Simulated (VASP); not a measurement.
# MoSeS (m.b) in VASP: single point with PBEsol+D3(BJ)

Aim: the single point of MoSeS (m.b) with PBEsol+D3(BJ).

All numbers are computed with VASP 6.6.1; they aren't measurements. Logs are shortened: lines on timing, memory, paths and dates and some standing lists are left out, and cuts for length are marked.

**1. The cell of the first run**

The cell holds a slab with vacuum, 3 atoms: a = 3.146 Å, b = 3.146 Å, c = 24.520 Å, α = 90.00°, β = 90.00°, γ = 120.00°.

**2. Single point, PBEsol+D3(BJ)**

INCAR reads:

```
SYSTEM = MoSeS
PREC     = Accurate       ! precision mode
ENCUT    = 400            ! plane-wave cutoff, eV
EDIFF    = 1E-6           ! SCF threshold, eV
ISMEAR   = 0              ! smearing method
SIGMA    = 0.04           ! smearing width, eV
LREAL    = .FALSE.        ! projectors in reciprocal space
LASPH    = .TRUE.         ! aspherical terms in the spheres
NELM     = 120            ! most SCF steps
ALGO     = Normal         ! electronic algorithm
ISIF     = 2              ! what is computed and relaxed
LWAVE    = .FALSE.        ! write WAVECAR
LCHARG   = .TRUE.         ! write CHGCAR
LDIPOL   = .TRUE.       
IDIPOL   = 3            
DIPOL    = 0.5 0.5 0.618
GGA      = PS             ! functional
IVDW     = 12             ! dispersion correction
LELF     = .TRUE.         ! ELF
LVHAR    = .TRUE.       
LVACPOTAV= .TRUE.       
NBANDS   = 20             ! bands
GGA_COMPAT= .FALSE.      
NELMDL   = -8
```

KPOINTS reads:

```
Automatic mesh
0
G
  12 12 1
  0 0 0
```

POSCAR reads:

```
MoSeS
1.0
    3.1462502087      0.0000000000      0.0000000000
   -1.5731251043      2.7247326074      0.0000000000
    0.0000000000      0.0000000000     24.5200000000
S Mo Se
1 1 1
Direct
    0.0000000000      0.0000000000      0.5524514137
    0.3333333333      0.6666666667      0.6150512650
    0.0000000000      0.0000000000      0.6850293246
```

Potentials or basis: VASP PAW PBE potentials, release 64 (S, Mo_sv, Se).

Launch:

```bash
$ cat potpaw_PBE.64/S/POTCAR potpaw_PBE.64/Mo_sv/POTCAR potpaw_PBE.64/Se/POTCAR > POTCAR
$ mpirun -np 1 vasp_std > vasp.out
```

OUTCAR:

```text
SYSTEM = MoSeS
   PREC = Accurate
   ENCUT = 400
   EDIFF = 1E-6
   ISMEAR = 0
   LREAL = .FALSE.
   LASPH = .TRUE.
   NELM = 120
   ISIF = 2
   GGA = PS
   IVDW = 12
   NELMDL = -8
 IVDW          = 12

 ion  position               nearest neighbor table
   1  0.000  0.000  0.552-   2 2.38   2 2.38   2 2.38
   2  0.333  0.667  0.615-   1 2.38   1 2.38   1 2.38   3 2.50   3 2.50   3 2.50
   3  0.000  0.000  0.685-   2 2.50   2 2.50   2 2.50

  LATTYP: Found a hexagonal cell.
 ALAT       =     3.1462502087
 C/A-ratio  =     7.7934043301

  Lattice vectors:

 A1 = (   3.1462502087,   0.0000000000,   0.0000000000)
 A2 = (  -1.5731251043,   2.7247326074,   0.0000000000)
 A3 = (   0.0000000000,   0.0000000000,  24.5200000000)

Analysis of symmetry for initial positions (statically):
=====================================================================
 Subroutine PRICEL returns:
 Original cell was already a primitive cell.

 Routine SETGRP: Setting up the symmetry group for a
 hexagonal supercell.

 Subroutine GETGRP returns: Found  6 space group operations
 (whereof  6 operations were pure point group operations)
 out of a pool of 24 trial point group operations.

The static configuration has the point symmetry C_3v.

Analysis of symmetry for dynamics (positions and initial velocities):
=====================================================================
 Subroutine PRICEL returns:
 Original cell was already a primitive cell.

 Routine SETGRP: Setting up the symmetry group for a
 hexagonal supercell.

 Subroutine GETGRP returns: Found  6 space group operations
 (whereof  6 operations were pure point group operations)
 out of a pool of 24 trial point group operations.

The dynamic configuration has the point symmetry C_3v.

 Subroutine INISYM returns: Found  6 space group operations
 (whereof  6 operations are pure point group operations),
 and found     1 'primitive' translations

----------------------------------------------------------------------------------------

                                     Primitive cell

  volume of cell :     210.2024

  direct lattice vectors                    reciprocal lattice vectors
     3.146250209  0.000000000  0.000000000     0.317838676  0.183504245  0.000000000
    -1.573125104  2.724732607  0.000000000     0.000000000  0.367008490  0.000000000
     0.000000000  0.000000000 24.520000000     0.000000000  0.000000000  0.040783034

  length of vectors
     3.146250209  3.146250209 24.520000000     0.367008490  0.367008490  0.040783034

  position of ions in fractional coordinates (direct lattice)
     0.000000000  0.000000000  0.552451414
     0.333333333  0.666666667  0.615051265
     0.000000000  0.000000000  0.685029325

  ion indices of the primitive-cell ions
   primitive index   ion index
                 1           1
                 2           2
                 3           3

----------------------------------------------------------------------------------------

 KPOINTS: Automatic mesh

Automatic generation of k-mesh.
 Grid dimensions read from file:
 generate k-points for:   12   12    1

 Generating k-lattice:

  Cartesian coordinates                     Fractional coordinates (reciprocal lattice)
     0.026486556  0.015292020  0.000000000     0.083333333  0.000000000  0.000000000
     0.000000000  0.030584041  0.000000000     0.000000000  0.083333333  0.000000000
     0.000000000  0.000000000  0.040783034     0.000000000  0.000000000  1.000000000

  Length of vectors
     0.030584041  0.030584041  0.040783034

  Shift w.r.t. Gamma in fractional coordinates (k-lattice)
     0.000000000  0.000000000  0.000000000

 Subroutine IBZKPT returns following result:
 ===========================================

 Found     19 irreducible k-points:

 Following reciprocal coordinates:
            Coordinates               Weight
  0.000000  0.000000  0.000000      1.000000
  0.083333 -0.000000  0.000000      6.000000
  0.166667  0.000000  0.000000      6.000000
  0.250000 -0.000000  0.000000      6.000000
  0.333333  0.000000  0.000000      6.000000
  0.416667  0.000000  0.000000      6.000000
[... 11 lines left out ...]
  0.333333  0.250000  0.000000     12.000000
  0.333333  0.333333  0.000000      2.000000
   k-points           NKPTS =     19   k-points in BZ     NKDIM =     19   number of bands    NBANDS=     20
   number of dos      NEDOS =    301   number of ions     NIONS =      3
   total plane-waves  NPLWV =  92160
   dimension x,y,z NGX =    24 NGY =   24 NGZ =  160
   dimension x,y,z NGXF=    48 NGYF=   48 NGZF=  320
   ions per type =               1   1   1
   NGX,Y,Z   is equivalent  to a cutoff of  12.68, 12.68, 10.85 a.u.
   NGXF,Y,Z  is equivalent  to a cutoff of  25.36, 25.36, 21.70 a.u.
 SYSTEM =  MoSeS
   PREC   = accura    normal or accurate (medium, high low for compatibility)
   ISTART =      0    job   : 0-new  1-cont  2-samecut
   ICHARG =      2    charge: 1-file 2-atom 10-const
   ISPIN  =      1    spin polarized calculation?
   LNONCOLLINEAR =      F non collinear calculations
   LSORBIT =      F    spin-orbit coupling
   LASPH  =      T    aspherical Exc in radial PAW
   ENCUT  =  400.0 eV  29.40 Ry    5.42 a.u.   5.13  5.13 39.99*2*pi/ulx,y,z
   NELM   =    120;   NELMIN=  2; NELMDL= -8     # of ELM steps
   EDIFF  = 0.1E-05   stopping-criterion for ELM
   LREAL  =      F    real-space projection
   EDIFFG = 0.1E-04   stopping-criterion for IOM
   NSW    =      0    number of steps for IOM
   IBRION =     -1    ionic relax: 0-MD 1-quasi-New 2-CG
   NFREE  =      0    steps in history (QN), initial steepest desc. (CG)
   ISIF   =      2    stress and relaxation
   ISYM   =      2    0-nonsym 1-usesym 2-fastsym
   POTIM  = 0.5000    time-step for ionic-motion
   TEBEG  =    0.0;   TEEND  =   0.0 temperature during run
   PSTRESS=    0.0 pullay stress
   NELECT =      26.0000    total number of electrons
   NUPDOWN=      -1.0000    fix difference up-down
   EMIN   =  10.00;   EMAX   =-10.00  energy-range for DOS
   EFERMI =   0.00;   METHOD = LEGACY
   ISMEAR =     0;   SIGMA  =   0.04  broadening in eV -4-tet -1-fermi 0-gaus
   EFERMI_NEDOS =   21; number of points for ismear=-14 and -15
   IALGO  =     38    algorithm
   IMIX   =      4    mixing-type and parameters
     AMIX     =   0.40;   BMIX     =  1.00
     AMIX_MAG =   1.60;   BMIX_MAG =  1.00
  volume/ion in A,a.u.               =      70.07       472.84
  Fermi-wavevector in a.u.,A,eV,Ry     =   0.815680  1.541413  9.052428  0.665335
  Thomas-Fermi vector in A             =   1.925812
   LORBIT       =      0    0 simple, 1 ext, 2 COOP (PROOUT), +10 PAW based schemes
   GGA     = PS    functional components
   LHFCALC =     F    Hartree Fock is set to
   AEXX    =    0.0000 exact exchange contribution
   IVDW    =    12    specifies the selected vdW correction
   LEPSILON=     F    determine dielectric tensor
   LRPA    =     F    only Hartree local field effects (RPA)
 non-spin polarized calculation
 Gauss-broadening in eV      SIGMA  =   0.04
  energy-cutoff  :      400.00
  volume of cell :      210.20
 maximum number of plane-waves:      3847
 NGX is ok and might be reduce to    24
   NGX = 11   NGY = 11   NGZ = 79

 dipolmoment           0.000000      0.000000      0.000017 electrons x Angstroem

 number of electron      26.0000000 magnetization

 dipolmoment           0.000000      0.000000     -0.034214 electrons x Angstroem

 Free energy of the ion-electron system (eV)
  ---------------------------------------------------
  ext. energy  EPLUGINS =         0.00000000
  ---------------------------------------------------
  free energy    TOTEN  =       -22.44868197 eV

  energy without entropy =      -22.44868197  energy(sigma->0) =      -22.44868197

 E-fermi :  -2.1832     XC(G=0):  -3.2984

 val. band max:       -2.3803500912   @ k =   0.3333   0.3333   0.0000
 cond. band min:      -0.7004678209   @ k =   0.1667   0.1667   0.0000
 fundamental gap:      1.6798822703
 Fermi energy:        -2.1831818535

 k-point     1 :       0.0000    0.0000    0.0000
  band No.  band energies     occupation
      1     -62.9876      2.00000
      2     -37.2489      2.00000
      3     -36.9348      2.00000
      4     -36.9348      2.00000
      5     -16.9520      2.00000
      6     -15.5709      2.00000
[... 12 lines left out ...]
     19       3.2339      0.00000
     20       3.2538      0.00000

 k-point     2 :       0.0833   -0.0000    0.0000
  band No.  band energies     occupation
      1     -62.9846      2.00000
      2     -37.2430      2.00000
      3     -36.9639      2.00000
      4     -36.9414      2.00000
      5     -16.8398      2.00000
      6     -15.5137      2.00000
[... 12 lines left out ...]
     19       3.3759      0.00000
     20       3.4259      0.00000

 k-point     3 :       0.1667    0.0000    0.0000
  band No.  band energies     occupation
      1     -62.9764      2.00000
      2     -37.2266      2.00000
      3     -37.0433      2.00000
      4     -36.9593      2.00000
      5     -16.5178      2.00000
      6     -15.3503      2.00000
[... 12 lines left out ...]
     19       3.7928      0.00000
     20       3.8453      0.00000

 k-point     4 :       0.2500   -0.0000    0.0000
  band No.  band energies     occupation
      1     -62.9653      2.00000
      2     -37.2043      2.00000
      3     -37.1503      2.00000
      4     -36.9839      2.00000
      5     -16.0321      2.00000
      6     -15.1076      2.00000
[... 12 lines left out ...]
     19       4.4246      0.00000
     20       4.5009      0.00000

 k-point     5 :       0.3333    0.0000    0.0000
  band No.  band energies     occupation
      1     -62.9541      2.00000
      2     -37.2556      2.00000
      3     -37.1818      2.00000
      4     -37.0083      2.00000
      5     -15.4710      2.00000
      6     -14.8343      2.00000
[... 12 lines left out ...]
     19       5.0638      0.00000
     20       5.3538      0.00000

 k-point     6 :       0.4167    0.0000    0.0000
  band No.  band energies     occupation
      1     -62.9459      2.00000
      2     -37.3315      2.00000
      3     -37.1653      2.00000
      4     -37.0261      2.00000
      5     -14.9910      2.00000
      6     -14.6015      2.00000
[... 12 lines left out ...]
     19       5.0836      0.00000
     20       5.3494      0.00000

 k-point     7 :       0.5000   -0.0000    0.0000
  band No.  band energies     occupation
      1     -62.9429      2.00000
      2     -37.3590      2.00000
      3     -37.1593      2.00000
      4     -37.0324      2.00000
      5     -14.7994      2.00000
      6     -14.5007      2.00000
[... 12 lines left out ...]
     19       5.3144      0.00000
     20       5.6304      0.00000
[... 162 lines left out ...]
 k-point    15 :       0.3333    0.1667    0.0000
  band No.  band energies     occupation
      1     -62.9429      2.00000
      2     -37.3061      2.00000
      3     -37.1594      2.00000
      4     -37.0880      2.00000
      5     -14.8266      2.00000
      6     -14.4960      2.00000
[... 12 lines left out ...]
     19       5.7844      0.00000
     20       6.3717      0.00000

 k-point    16 :       0.4167    0.1667    0.0000
  band No.  band energies     occupation
      1     -62.9403      2.00000
      2     -37.3243      2.00000
      3     -37.1541      2.00000
      4     -37.0995      2.00000
      5     -14.6613      2.00000
      6     -14.3990      2.00000
[... 12 lines left out ...]
     19       6.3095      0.00000
     20       6.8579      0.00000

 k-point    17 :       0.2500    0.2500    0.0000
  band No.  band energies     occupation
      1     -62.9429      2.00000
      2     -37.2810      2.00000
      3     -37.1593      2.00000
      4     -37.1139      2.00000
      5     -14.8359      2.00000
      6     -14.4940      2.00000
[... 12 lines left out ...]
     19       5.8036      0.00000
     20       6.1589      0.00000

 k-point    18 :       0.3333    0.2500    0.0000
  band No.  band energies     occupation
      1     -62.9388      2.00000
      2     -37.2860      2.00000
      3     -37.1563      2.00000
      4     -37.1511      2.00000
      5     -14.5813      2.00000
      6     -14.3373      2.00000
[... 12 lines left out ...]
     19       5.6639      0.00000
     20       6.7265      0.00000

 k-point    19 :       0.3333    0.3333    0.0000
  band No.  band energies     occupation
      1     -62.9373      2.00000
      2     -37.2536      2.00000
      3     -37.2065      2.00000
      4     -37.1481      2.00000
      5     -14.4931      2.00000
      6     -14.2709      2.00000
[... 12 lines left out ...]
     19       4.8046      0.00000
     20       7.0972      0.00000

------------------------ aborting loop because EDIFF is reached ----------------------------------------

 Edisp (eV)   -0.82612

 E8    (eV) :    -0.5532

  FORCE on cell =-STRESS in cart. coord.  units (eV):
  Direction    XX          YY          ZZ          XY          YZ          ZX
  --------------------------------------------------------------------------------------
  -------------------------------------------------------------------------------------
  Total       0.87285     0.87285     0.16919     0.00000    -0.00000     0.00000
  in kB       6.65290     6.65290     1.28958     0.00000    -0.00000     0.00000
  external pressure =        4.87 kB  Pullay stress =        0.00 kB

 VOLUME and BASIS-vectors are now :
 -----------------------------------------------------------------------------
  energy-cutoff  :      400.00
  volume of cell :      210.20
      direct lattice vectors                 reciprocal lattice vectors
     3.146250209  0.000000000  0.000000000     0.317838676  0.183504245  0.000000000
    -1.573125104  2.724732607  0.000000000     0.000000000  0.367008490  0.000000000
     0.000000000  0.000000000 24.520000000     0.000000000  0.000000000  0.040783034

 POSITION                                       TOTAL-FORCE (eV/Angst)
 -----------------------------------------------------------------------------------
      0.00000      0.00000     13.54611         0.000000      0.000000     -0.122585
     -0.00000      1.81649     15.08106        -0.000000     -0.000000      0.064722
      0.00000      0.00000     16.79692         0.000000     -0.000000      0.057863
 -----------------------------------------------------------------------------------
    total drift:                                0.000000     -0.000000      0.000294

  FREE ENERGIE OF THE ION-ELECTRON SYSTEM (eV)
  ---------------------------------------------------
  free  energy   TOTEN  =       -23.2747970387 eV

  energy  without entropy=      -23.2747970387  energy(sigma->0) =      -23.27479704

 vacuum level on the upper side and lower side of the slab         2.864         3.587
```

Wall time 93 s (1 thread of Intel Xeon Platinum 8375C at 2.90GHz (Ice Lake), shared host); peak memory 0.3 GiB.

What came out:

```yaml
Free_energy: -23.2748 eV
Largest_force: 0.123 eV/Å
Band_gap_on_the_k_mesh: 1.68 eV, indirect (least direct gap 1.91 eV)
Dispersion_energy_per_atom: -0.275 eV
```

Forces in eV/Å, atoms in the order of the input:
```
S    0.000  0.000 -0.123
Mo   0.000  0.000  0.065
Se   0.000  0.000  0.058
```

Levels at points of the mesh, in eV from the valence-band top:
```tsv
k point	band 11	band 12	band 13	band 14	band 15	band 16
(0.00, 0.00, 0.00)	-1.03	-1.03	-0.26	3.10	3.10	3.48
(0.50, 0.00, 0.00)	-2.09	-0.70	-0.51	2.45	2.76	3.86
```

Caveat: the PAW data sets were made with another functional, which shifts forces and pressure a little.
